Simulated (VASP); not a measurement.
# Li3SeF: single point with PBE

Crystal: Li3SeF.

```xyz
5
Lattice="3.9963 0.0000 0.0000 0.0000 3.9963 0.0000 0.0000 0.0000 3.9963" Properties=species:S:1:pos:R:3 pbc="T T T"
Li    1.9981    0.0000    1.9981
Li    1.9981    1.9981    0.0000
Li    0.0000    1.9981    1.9981
Se    0.0000    0.0000    0.0000
F     1.9981    1.9981    1.9981
```

* Program: VASP 6.6.1
* Task: single point
* Functional: PBE
* Potentials or basis: VASP PAW PBE potentials, release 64 (Li_sv, Se, F)
* Cutoff: 750 eV
* k mesh: 6 × 6 × 6
* Occupations: gaussian, width 0.02 eV
* Spin: no spin polarisation
* Dipole correction: no
* Further INCAR settings: ALGO = Normal; EDIFF = 1e-06; NBANDS = 19

```yaml
Pressure: -0.2 GPa
Band_gap_on_the_k_mesh: 3.75 eV (least direct gap 4.05 eV)
```

Levels at points of the mesh, in eV from the valence-band top:
| k point | band 7 | band 8 | band 9 | band 10 | band 11 | band 12 | band 13 | band 14 | band 15 | band 16 |
| --- | --- | --- | --- | --- | --- | --- | --- | --- | --- | --- |
| (0.00, 0.00, 0.00) | -6.14 | -6.14 | -0.66 | -0.66 | -0.66 | 3.75 | 5.59 | 5.59 | 9.95 | 9.95 |
| (0.50, 0.00, 0.00) | -6.03 | -5.74 | -2.87 | -0.51 | -0.51 | 4.90 | 5.12 | 6.62 | 6.62 | 8.23 |
| (0.50, 0.50, 0.00) | -6.07 | -5.96 | -2.18 | -2.18 | 0.00 | 4.05 | 4.07 | 6.40 | 6.40 | 10.63 |
| (0.50, 0.50, 0.50) | -5.81 | -5.81 | -2.70 | -2.70 | -2.70 | 6.17 | 6.17 | 6.17 | 6.70 | 9.89 |

Wall time 35 s on 1 thread of AMD EPYC (Zen 3) (shared host), peak memory 0.19 GiB.

A k mesh can miss the band edges.
